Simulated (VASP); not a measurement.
# MnSi (rocksalt type) (Fm-3m) in VASP: relaxation of cell and atoms with r2SCAN

Aim: the relaxation of cell and atoms of MnSi (rocksalt type) with r2SCAN.

Everything below comes from runs of VASP 6.6.1. Logs are shortened: lines on timing, memory, paths and dates and some standing lists are left out, and cuts for length are marked.

## 1. The cell of the first run

Symmetry: Fm-3m, No. 225, cubic system. The conventional cell has a = 4.769 Å, b = 4.769 Å, c = 4.769 Å, α = 90.00°, β = 90.00°, γ = 90.00°. Mn (site symmetry m-3m) has 6 Si at 2.38 Å within 3.2 Å. Within 3.2 Å of Si (site symmetry m-3m) lie 6 Mn at 2.38 Å.

## 2. Relaxation of cell and atoms, r2SCAN, collinear spin, ferromagnetic start

Contents of POSCAR:

```
MnSi
1.0
    0.0000000000      2.3846291566      2.3846291566
    2.3846291566      0.0000000000      2.3846291566
    2.3846291566      2.3846291566      0.0000000000
Mn Si
1 1
Direct
    0.0000000000      0.0000000000      0.0000000000
    0.5000000000      0.5000000000      0.5000000000
```

Contents of INCAR.step1:

```
SYSTEM = MnSi
ALGO = Normal
EDIFF = 1E-4
ENCUT = 600
GGA = PE
ISMEAR = -1
ISPIN = 2
LASPH = .TRUE.
LCHARG = .FALSE.
LMAXMIX = 4
LREAL = .FALSE.
LWAVE = .TRUE.
MAGMOM = 3 0
NELM = 150
PREC = Accurate
SIGMA = 0.05
```

Contents of INCAR.step2:

```
SYSTEM = MnSi
ALGO = Normal
EDIFF = 1E-6
EDIFFG = -0.005
ENCUT = 600
IBRION = 2
ISIF = 3
ISMEAR = -1
ISPIN = 2
ISTART = 1
LASPH = .TRUE.
LCHARG = .FALSE.
LMAXMIX = 4
LMIXTAU = .TRUE.
LORBIT = 11
LREAL = .FALSE.
LWAVE = .FALSE.
MAGMOM = 3 0
METAGGA = R2SCAN
NELM = 150
NSW = 60
PREC = Accurate
SIGMA = 0.05
```

Contents of KPOINTS:

```
k-points
0
G
  14 14 14
  0 0 0
```

Potentials or basis: VASP PAW PBE potentials, release 64 (Mn_pv, Si).

On the command line:

```sh
$ cat potpaw_PBE.64/Mn_pv/POTCAR potpaw_PBE.64/Si/POTCAR > POTCAR
$ cp INCAR.step1 INCAR
$ mpirun -np 1 vasp_std > vasp.out
$ cp INCAR.step2 INCAR
$ mpirun -np 1 vasp_std > vasp.out
```

OUTCAR:

```text
SYSTEM = MnSi
   EDIFF = 1E-6
   EDIFFG = -0.005
   ENCUT = 600
   IBRION = 2
   ISIF = 3
   ISMEAR = -1
   ISPIN = 2
   ISTART = 1
   LASPH = .TRUE.
   LORBIT = 11
   LREAL = .FALSE.
   METAGGA = R2SCAN
   NELM = 150
   NSW = 60
   PREC = Accurate

 ion  position               nearest neighbor table
   1  0.000  0.000  0.000-   2 2.38   2 2.38   2 2.38   2 2.38   2 2.38   2 2.38
   2  0.500  0.500  0.500-   1 2.38   1 2.38   1 2.38   1 2.38   1 2.38   1 2.38

  LATTYP: Found a face centered cubic cell.
 ALAT       =     4.7692583132

  Lattice vectors:

 A1 = (   0.0000000000,   2.3846291566,   2.3846291566)
 A2 = (   2.3846291566,   0.0000000000,   2.3846291566)
 A3 = (   2.3846291566,   2.3846291566,   0.0000000000)

Analysis of symmetry for initial positions (statically):
=====================================================================
 Subroutine PRICEL returns:
 Original cell was already a primitive cell.

 Routine SETGRP: Setting up the symmetry group for a
 face centered cubic supercell.

 Subroutine GETGRP returns: Found 48 space group operations
 (whereof 48 operations were pure point group operations)
 out of a pool of 48 trial point group operations.

The static configuration has the point symmetry O_h .

Analysis of symmetry for dynamics (positions and initial velocities):
=====================================================================
 Subroutine PRICEL returns:
 Original cell was already a primitive cell.

 Routine SETGRP: Setting up the symmetry group for a
 face centered cubic supercell.

 Subroutine GETGRP returns: Found 48 space group operations
 (whereof 48 operations were pure point group operations)
 out of a pool of 48 trial point group operations.

The dynamic configuration has the point symmetry O_h .

Analysis of structural, dynamic, and magnetic symmetry:
=====================================================================
 Subroutine PRICEL returns:
 Original cell was already a primitive cell.

 Routine SETGRP: Setting up the symmetry group for a
 face centered cubic supercell.

 Subroutine GETGRP returns: Found 48 space group operations
 (whereof 48 operations were pure point group operations)
 out of a pool of 48 trial point group operations.

The overall configuration has the point symmetry O_h .

 Subroutine INISYM returns: Found 48 space group operations
 (whereof 48 operations are pure point group operations),
 and found     1 'primitive' translations

----------------------------------------------------------------------------------------

                                     Primitive cell

[... 122 lines left out ...]
 spin polarized calculation
  energy-cutoff  :      600.00
  volume of cell :       27.12
 maximum number of plane-waves:       934
   NGX = 13   NGY = 13   NGZ = 13

--------------------------------------- Ionic step        1  -------------------------------------------

 number of electron      17.0000002 magnetization       2.8489342

 Free energy of the ion-electron system (eV)
  ---------------------------------------------------
  ext. energy  EPLUGINS =         0.00000000
  ---------------------------------------------------
  free energy    TOTEN  =       -23.27609496 eV

  energy without entropy =      -23.26721170  energy(sigma->0) =      -23.27165333

------------------------ aborting loop because EDIFF is reached ----------------------------------------

  FORCE on cell =-STRESS in cart. coord.  units (eV):
  Direction    XX          YY          ZZ          XY          YZ          ZX
  --------------------------------------------------------------------------------------
  -------------------------------------------------------------------------------------
  Total        2.0185529      2.0185529      2.0185529      0.0000000      0.0000000     -0.0000000
  in kB      119.2499407    119.2499407    119.2499407      0.0000000      0.0000000     -0.0000000
  external PRESSURE =     119.2499407 kB  Pullay stress =       0.0000000 kB
[... 131 lines left out ...]
--------------------------------------- Ionic step        5  -------------------------------------------

 number of electron      16.9999987 magnetization       2.9922511

 Free energy of the ion-electron system (eV)
  ---------------------------------------------------
  ext. energy  EPLUGINS =         0.00000000
  ---------------------------------------------------
  free energy    TOTEN  =       -23.37950862 eV

  energy without entropy =      -23.37400614  energy(sigma->0) =      -23.37675738

 E-fermi :   8.1483     XC(G=0): -12.1787

 val. band max:        8.1302250419   @ k =   0.2143   0.2143   0.0000
 cond. band min:       8.1525228638   @ k =  -0.2857   0.4286   0.2143
 fundamental gap:      0.0222978218
 Fermi energy:         8.1482777721

 spin component 1

 k-point     1 :       0.0000    0.0000    0.0000
  band No.  band energies     occupation
      1     -43.7983      1.00000
      2     -43.7983      1.00000
      3     -43.7982      1.00000
      4      -3.5355      1.00000
      5       4.7681      1.00000
      6       4.7681      1.00000
      7       4.7681      1.00000
      8       5.3690      1.00000
      9       5.3690      1.00000
     10      11.8548      0.00000
     11      11.8548      0.00000
     12      11.8548      0.00000
     13      18.3206      0.00000
     14      18.3206      0.00000
[... 379 lines left out ...]
      3     -43.8009      1.00000
      4      -2.1668      1.00000
      5       4.1638      1.00000
      6       4.4413      1.00000
      7       4.8236      1.00000
      8       5.1253      1.00000
      9       5.5268      1.00000
     10       8.8066      0.00000
     11      10.8287      0.00000
     12      12.4573      0.00000
     13      15.1694      0.00000
     14      16.4588      0.00000

 [... further k-points ...]

 spin component 2

 k-point     1 :       0.0000    0.0000    0.0000
  band No.  band energies     occupation
      1     -39.3377      1.00000
      2     -39.3374      1.00000
      3     -39.3372      1.00000
      4      -3.7687      1.00000
      5       8.0932      0.75058
      6       8.0932      0.75045
      7       8.6995      0.00002
      8       8.6996      0.00002
      9       8.6998      0.00002
     10      11.5528      0.00000
     11      11.5528      0.00000
     12      11.5529      0.00000
     13      19.2862      0.00000
     14      19.2863      0.00000
[... 420 lines left out ...]
  FREE ENERGIE OF THE ION-ELECTRON SYSTEM (eV)
  ---------------------------------------------------
  free  energy   TOTEN  =       -23.3795086169 eV

  energy  without entropy=      -23.3740061444  energy(sigma->0) =      -23.37675738

 reached required accuracy - stopping structural energy minimisation

 total charge

# of ion       s       p       d       tot
------------------------------------------
    1        0.350   6.251   5.100  11.701
    2        0.790   0.916   0.000   1.706
--------------------------------------------------
tot          1.140   7.167   5.100  13.407

 magnetization (x)

# of ion       s       p       d       tot
------------------------------------------
    1        0.076   0.012   3.139   3.226
    2       -0.024  -0.161   0.000  -0.185
--------------------------------------------------
tot          0.052  -0.150   3.139   3.041
```

OUTCAR.step1:

```text
SYSTEM = MnSi
   EDIFF = 1E-4
   ENCUT = 600
   GGA = PE
   ISMEAR = -1
   ISPIN = 2
   LASPH = .TRUE.
   LREAL = .FALSE.
[... 1055 lines left out ...]
      0.00000      0.00000      0.00000         0.000000      0.000000     -0.000000
      2.38463      2.38463      2.38463         0.000000      0.000000      0.000000
 -----------------------------------------------------------------------------------
    total drift:                               -0.000000     -0.000000      0.000000

  FREE ENERGIE OF THE ION-ELECTRON SYSTEM (eV)
  ---------------------------------------------------
  free  energy   TOTEN  =       -14.1351540627 eV

  energy  without entropy=      -14.1236971827  energy(sigma->0) =      -14.12942562
```

It took 21 min on 1 thread of Intel Xeon Platinum 8259CL at 2.50GHz (Skylake/Cascade Lake), shared host; peak memory 0.25 GiB.

What came out:

```yaml
Free_energy: -23.3795 eV
Relaxed_volume: 15.02 Å³/atom
Relaxed_cell: a = 3.489 Å, b = 3.489 Å, c = 3.489 Å, α = 60.00°, β = 60.00°, γ = 60.00°
Space_group_after_relaxing_to_0.1_Å: Fm-3m (No. 225)
Energy_gained_by_relaxing: 51.7 meV/atom
Ionic_steps: 5
Pressure_after_relaxing: 0.0 GPa
Band_gap_on_the_k_mesh: zero (filled and empty bands overlap)
Net_moment: 2.99 μB per cell
Site_moments: Mn +3.23; Si -0.18 μB
Valence_electrons_inside_the_program's_atomic_spheres: Mn 11.70; Si 1.71
```

Step by step:
```
step  energy change (eV)  largest force (eV/Å)  pressure (GPa)  volume (Å³)
   1              0.0000                0.0000           11.92        27.12
   2             -0.0901                0.0000           -3.40        31.28
   3             -0.1034                0.0000           -0.15        30.10
   4             -0.1034                0.0000            0.06        30.04
   5             -0.1034                0.0000            0.04        30.04
```

Final structure:
```cif
data_structure
_symmetry_space_group_name_H-M 'P 1'
_symmetry_Int_Tables_number 1
_cell_length_a 3.4891
_cell_length_b 3.4891
_cell_length_c 3.4891
_cell_angle_alpha 60.000
_cell_angle_beta 60.000
_cell_angle_gamma 60.000
_cell_volume 30.04
loop_
_atom_site_label
_atom_site_type_symbol
_atom_site_fract_x
_atom_site_fract_y
_atom_site_fract_z
_atom_site_occupancy
Mn1 Mn 0.00000 0.00000 0.00000 1
Si1 Si 0.50000 0.50000 0.50000 1
```

Caveat: the PAW data sets were made with another functional, which shifts forces and pressure a little.

The gap in the log of VASP goes by the Fermi energy; the results here count the filled bands.